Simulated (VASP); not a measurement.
# GaN: single point with PBE

The system is GaN.

```
Ga N
1.0
    -3.21843    0.00000    0.00000
    -1.60921   -2.78724    0.00000
     0.00000    0.00000   16.48606
Ga N
4 4
Direct
  0.33333 0.33333 0.09911
  0.33333 0.33333 0.41714
  0.66667 0.66667 0.57615
  0.66667 0.66667 0.25812
  0.33333 0.33333 0.53695
  0.33333 0.33333 0.21892
  0.66667 0.66667 0.05991
  0.66667 0.66667 0.37793
```

| Quantity | Value |
| --- | --- |
| Program | VASP 6.6.1 |
| Task | single point |
| Functional | PBE |
| Potentials or basis | VASP PAW PBE potentials, release 64 (Ga_d, N) |
| Cutoff | 520 eV |
| k mesh | 10 × 10 × 3 |
| Occupations | gaussian, width 0.05 eV |
| Spin | no spin polarisation |
| Dipole correction | no |
| Further INCAR settings | ALGO = Normal; EDIFF = 1e-06; NBANDS = 46 |

- Pressure: -0.1 GPa
- Largest force: 1.943 eV/Å
- Band gap on the k mesh: zero (band 36 reaches 2.15 eV, above the bottom of band 37 at 1.68 eV)

Forces on the atoms (eV/Å):
```
Ga   0.000  0.000 -1.943
Ga   0.000  0.000 -1.077
Ga   0.000  0.000 -0.163
Ga   0.000  0.000 -0.956
N    0.000  0.000  0.809
N    0.000  0.000  1.147
N    0.000  0.000  1.343
N    0.000  0.000  0.840
```

Stress tensor (GPa, compression positive):
```
-0.92  0.00  0.00
 0.00 -0.92  0.00
 0.00  0.00  1.52
```

Levels at points of the mesh, in eV from the Fermi level:
| k point | band 32 | band 33 | band 34 | band 35 | band 36 | band 37 | band 38 | band 39 | band 40 | band 41 |
| --- | --- | --- | --- | --- | --- | --- | --- | --- | --- | --- |
| (0.00, 0.00, 0.00) | -1.15 | -0.86 | -0.86 | -0.09 | 0.42 | 0.42 | 2.07 | 2.63 | 3.25 | 4.40 |
| (0.50, 0.00, 0.00) | -3.08 | -2.31 | -2.16 | -0.84 | -0.12 | 0.34 | 2.56 | 3.72 | 4.26 | 5.17 |

Wall time 4.9 min on 1 thread of Intel(R) Xeon(R) 6975P-C (Granite Rapids), with other jobs on the host, peak memory 0.36 GiB.

Caveat: forces of over 1 eV/Å act on the atoms, so gaps and moduli don't describe the material at rest.
